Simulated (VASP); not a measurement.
# CrTeS in VASP: a series of runs, part 2 of 2

VASP 6.6.1. The steps go on from the part before.

### 3 Single point, r2SCAN

The input, POSCAR:

```
CrTeS
1.0
    3.3224305788      0.0000000000      0.0000000000
   -1.6612152894      2.8773092835      0.0000000000
    0.0000000000      0.0000000000     30.0820667296
Cr S Te
1 1 1
Direct
    0.0000000000      0.0000000000      0.3062763313
    0.3333333333      0.6666666667      0.3468051953
    0.6666666667      0.3333333333      0.2444631881
```

The input, INCAR.step1:

```
PREC     = Accurate       # precision mode
ENCUT    = 520            # plane-wave cutoff, eV
ISMEAR   = -1             # smearing method
SIGMA    = 0.02           # smearing width, eV
LREAL    = False          # projectors in reciprocal space
LASPH    = True           # aspherical terms in the spheres
NELM     = 100            # most SCF steps
LDIPOL   = True         
IDIPOL   = 3            
DIPOL    = 0.5 0.5 0.299
NBANDS   = 19             # bands
GGA      = PE             # functional
ALGO     = Normal         # electronic algorithm
EDIFF    = 1E-4           # SCF threshold, eV
LWAVE    = True           # write WAVECAR
LCHARG   = False          # write CHGCAR
```

The input, INCAR.step2:

```
PREC     = Accurate       # precision mode
ENCUT    = 520            # plane-wave cutoff, eV
EDIFF    = 1E-6           # SCF threshold, eV
ISMEAR   = -1             # smearing method
SIGMA    = 0.02           # smearing width, eV
LREAL    = False          # projectors in reciprocal space
LASPH    = True           # aspherical terms in the spheres
NELM     = 100            # most SCF steps
ALGO     = Normal         # electronic algorithm
ISIF     = 2              # what is computed and relaxed
LWAVE    = False          # write WAVECAR
LCHARG   = False          # write CHGCAR
LDIPOL   = True         
IDIPOL   = 3            
DIPOL    = 0.5 0.5 0.299
METAGGA  = R2SCAN         # meta-GGA
LMIXTAU  = True         
NBANDS   = 19             # bands
ISTART   = 1
```

The input, KPOINTS:

```
Automatic mesh
0
Gamma
  12 12 1
```

Potentials or basis: VASP PAW PBE potentials, release 64 (Cr_pv, S, Te).

Run with:

```console
$ cat potpaw_PBE.64/Cr_pv/POTCAR potpaw_PBE.64/S/POTCAR potpaw_PBE.64/Te/POTCAR > POTCAR
$ cp INCAR.step1 INCAR
$ mpirun -np 1 vasp_std > vasp.out
$ cp INCAR.step2 INCAR
$ mpirun -np 1 vasp_std > vasp.out
```

OUTCAR:

```text
PREC = Accurate
   ENCUT = 520
   EDIFF = 1E-6
   ISMEAR = -1
   LREAL = False
   LASPH = True
   NELM = 100
   ISIF = 2
   METAGGA = R2SCAN
   ISTART = 1

 ion  position               nearest neighbor table
   1  0.000  0.000  0.306-   2 2.27   2 2.27   2 2.27   3 2.67   3 2.67   3 2.67
   2  0.333  0.667  0.347-   1 2.27   1 2.27   1 2.27
   3  0.667  0.333  0.244-   1 2.67   1 2.67   1 2.67

  LATTYP: Found a hexagonal cell.
 ALAT       =     3.3224305788
 C/A-ratio  =     9.0542348489

  Lattice vectors:

 A1 = (   3.3224305788,   0.0000000000,   0.0000000000)
 A2 = (  -1.6612152894,   2.8773092835,   0.0000000000)
 A3 = (   0.0000000000,   0.0000000000,  30.0820667296)

Analysis of symmetry for initial positions (statically):
=====================================================================
 Subroutine PRICEL returns:
 Original cell was already a primitive cell.

 Routine SETGRP: Setting up the symmetry group for a
 hexagonal supercell.

 Subroutine GETGRP returns: Found  6 space group operations
 (whereof  6 operations were pure point group operations)
 out of a pool of 24 trial point group operations.

The static configuration has the point symmetry C_3v.

Analysis of symmetry for dynamics (positions and initial velocities):
=====================================================================
 Subroutine PRICEL returns:
 Original cell was already a primitive cell.

 Routine SETGRP: Setting up the symmetry group for a
 hexagonal supercell.

 Subroutine GETGRP returns: Found  6 space group operations
 (whereof  6 operations were pure point group operations)
 out of a pool of 24 trial point group operations.

The dynamic configuration has the point symmetry C_3v.

 Subroutine INISYM returns: Found  6 space group operations
 (whereof  6 operations are pure point group operations),
 and found     1 'primitive' translations

[... 111 lines left out ...]
  volume/ion in A,a.u.               =      95.86       646.88
  Fermi-wavevector in a.u.,A,eV,Ry     =   0.715421  1.351950  6.963838  0.511828
  Thomas-Fermi vector in A             =   1.803578
   LORBIT       =      0    0 simple, 1 ext, 2 COOP (PROOUT), +10 PAW based schemes
   METAGGA = R2SCAN    functional components
   LHFCALC =     F    Hartree Fock is set to
   AEXX    =    0.0000 exact exchange contribution
   IVDW    =     0    specifies the selected vdW correction
   LEPSILON=     F    determine dielectric tensor
   LRPA    =     F    only Hartree local field effects (RPA)
 non-spin polarized calculation
  energy-cutoff  :      520.00
  volume of cell :      287.57
 maximum number of plane-waves:      7784
 NGX is ok and might be reduce to    28
   NGX = 13   NGY = 13   NGZ =111

 number of electron      23.9999999 magnetization

 dipolmoment           0.000000      0.000000      0.063175 electrons x Angstroem

 Free energy of the ion-electron system (eV)
  ---------------------------------------------------
  ext. energy  EPLUGINS =         0.00000000
  ---------------------------------------------------
  free energy    TOTEN  =       -48.95269917 eV

  energy without entropy =      -48.94907197  energy(sigma->0) =      -48.95088557

 E-fermi :  -2.2185     XC(G=0):  -2.5732

 val. band max:       -2.2637715229   @ k =   0.3333   0.3333   0.0000
 cond. band min:      -2.2005325747   @ k =   0.0833   0.0000   0.0000
 fundamental gap:      0.0632389482
 Fermi energy:        -2.2184896219

 k-point     1 :       0.0000    0.0000    0.0000
  band No.  band energies     occupation
      1     -47.3590      2.00000
      2     -47.3590      2.00000
      3     -47.3580      2.00000
      4     -17.2755      2.00000
      5     -16.0348      2.00000
      6      -8.1730      2.00000
[... 395 lines left out ...]
      6      -7.8191      2.00000
[... 11 lines left out ...]
     18       2.9493      0.00000
     19       4.4579      0.00000

------------------------ aborting loop because EDIFF is reached ----------------------------------------

 vacuum level on the upper side and lower side of the slab       (xc-potential included)         0.582        -0.593

  FORCE on cell =-STRESS in cart. coord.  units (eV):
  Direction    XX          YY          ZZ          XY          YZ          ZX
  --------------------------------------------------------------------------------------
  -------------------------------------------------------------------------------------
  Total       -0.0123219     -0.0123219     -0.0226832     -0.0000000      0.0000000      0.0000000
  in kB       -0.0686498     -0.0686498     -0.1263759     -0.0000000      0.0000000      0.0000000
  external PRESSURE =      -0.0878918 kB  Pullay stress =       0.0000000 kB

 VOLUME and BASIS-vectors are now :
 -----------------------------------------------------------------------------
  energy-cutoff  :      520.00
  volume of cell :      287.57
      direct lattice vectors                 reciprocal lattice vectors
     3.322430579  0.000000000  0.000000000     0.300984468  0.173773464  0.000000000
    -1.661215289  2.877309283  0.000000000     0.000000000  0.347546927  0.000000000
     0.000000000  0.000000000 30.082066730     0.000000000  0.000000000  0.033242397

 POSITION                                       TOTAL-FORCE (eV/Angst)
 -----------------------------------------------------------------------------------
      0.00000      0.00000      9.21343        -0.000000     -0.000000     -0.027538
     -0.00000      1.91821     10.43262         0.000000      0.000000      0.014367
      1.66122      0.95910      7.35396        -0.000000      0.000000      0.013171
 -----------------------------------------------------------------------------------
    total drift:                               -0.000002      0.000001      0.008800

  FREE ENERGIE OF THE ION-ELECTRON SYSTEM (eV)
  ---------------------------------------------------
  free  energy   TOTEN  =       -48.9526991659 eV

  energy  without entropy=      -48.9490719659  energy(sigma->0) =      -48.95088557

 vacuum level on the upper side and lower side of the slab         3.172         1.977
```

OUTCAR.step1:

```text
PREC = Accurate
   ENCUT = 520
   ISMEAR = -1
   LREAL = False
   LASPH = True
   NELM = 100
   GGA = PE
   EDIFF = 1E-4

[... 636 lines left out ...]
     -0.00000      1.91821     10.43262        -0.000000      0.000000      0.192475
      1.66122      0.95910      7.35396        -0.000000      0.000000     -0.199418
 -----------------------------------------------------------------------------------
    total drift:                               -0.000000      0.000000     -0.005634

  FREE ENERGIE OF THE ION-ELECTRON SYSTEM (eV)
  ---------------------------------------------------
  free  energy   TOTEN  =       -17.4805491334 eV

  energy  without entropy=      -17.4769223093  energy(sigma->0) =      -17.47873572

 vacuum level on the upper side and lower side of the slab         2.537         1.460
```

OSZICAR.step1:

```text
N       E                     dE             d eps       ncg     rms          rms(c)
DAV:   1     0.147865067011E+03    0.14787E+03   -0.10621E+04   906   0.924E+02
DAV:   2    -0.613329498093E+01   -0.15400E+03   -0.15135E+03   932   0.224E+02
DAV:   3    -0.196965516459E+02   -0.13563E+02   -0.13442E+02   930   0.622E+01
DAV:   4    -0.200554887151E+02   -0.35894E+00   -0.35842E+00   985   0.110E+01
DAV:   5    -0.200646343228E+02   -0.91456E-02   -0.91451E-02  1111   0.155E+00    0.175E+01
DAV:   6    -0.260342978807E+02   -0.59697E+01   -0.98406E+01   861   0.640E+01    0.315E+01
DAV:   7    -0.180205200467E+02    0.80138E+01   -0.92080E+01   896   0.695E+01    0.916E+00
DAV:   8    -0.176020159258E+02    0.41850E+00   -0.40040E+00   779   0.118E+01    0.374E+00
DAV:   9    -0.174990652314E+02    0.10295E+00   -0.32910E-01   879   0.417E+00    0.201E+00
DAV:  10    -0.174896068777E+02    0.94584E-02   -0.25485E-01   870   0.271E+00    0.885E-01
DAV:  11    -0.174804137770E+02    0.91931E-02   -0.68433E-02   905   0.144E+00    0.202E-01
DAV:  12    -0.174805059142E+02   -0.92137E-04   -0.72860E-03   824   0.522E-01    0.168E-01
DAV:  13    -0.174805491334E+02   -0.43219E-04   -0.52652E-04  1056   0.122E-01
   1 F= -.17480549E+02 E0= -.17478736E+02  d E =-.362682E-02
```

Run time: 11 min. Hardware: 1 thread of Intel Xeon Platinum 8488C (Sapphire Rapids), shared host; peak memory 0.53 GiB.

Results:

```
Free energy            : -48.9527 eV
Largest force          : 0.028 eV/Å
Band gap on the k mesh : zero (bands 12 and 13 overlap by 0.24 eV)
```

Forces on the atoms (eV/Å):
```
Cr   0.000  0.000 -0.028
S    0.000  0.000  0.014
Te   0.000  0.000  0.013
```

Caveat: the PAW data sets were made with another functional, which shifts forces and pressure a little; spin-orbit coupling is left out, which moves the levels of the heavy elements; the run has no spin polarisation. With open d or f shells a metallic result of r2SCAN can be an artefact of self-interaction; +U or a hybrid may open a gap.
